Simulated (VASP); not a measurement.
Input of a VASP 6.6.1 run:

File INCAR:

```
SYSTEM = CdSe
ALGO = Normal ; EDIFF = 1E-6
ENCUT = 500 ; GGA_COMPAT = .FALSE.
ISIF = 2 ; ISMEAR = 0
LASPH = .TRUE. ; LCHARG = .FALSE.
LREAL = .FALSE. ; LWAVE = .FALSE.
NBANDS = 16 ; NELM = 120
PREC = Accurate ; SIGMA = 0.02
```

File KPOINTS:

```
k-points
0
G
  12 12 12
  0 0 0
```

The input POSCAR:

```
CdSe
1.0
    0.0000000000      2.9303244279      2.9303244279
    2.9303244279      0.0000000000      2.9303244279
    2.9303244279      2.9303244279      0.0000000000
Cd Se
1 1
Direct
    0.0000000000      0.0000000000      0.0000000000
    0.5000000000      0.5000000000      0.5000000000
```

Potentials or basis: VASP PAW LDA potentials, release 64 (Cd, Se).

Command:

```console
$ cat potpaw_LDA.64/Cd/POTCAR potpaw_LDA.64/Se/POTCAR > POTCAR
$ mpirun -np 1 vasp_std > vasp.out
```

**Question.** Predict the pressure.

**Answer.** -8.1 GPa.

**Question.** Predict the band gap on the k mesh.

**Answer.** Zero (bands 9 and 10 overlap by 0.61 eV).

Caveat: the cell stands under tension; semilocal functionals underestimate gaps, and a narrow one can read as zero.

The LDA single point behind this (2 atoms in its input) took 91 s (wall time) on one MPI rank of Intel Xeon 8259CL. The host was shared with other jobs.
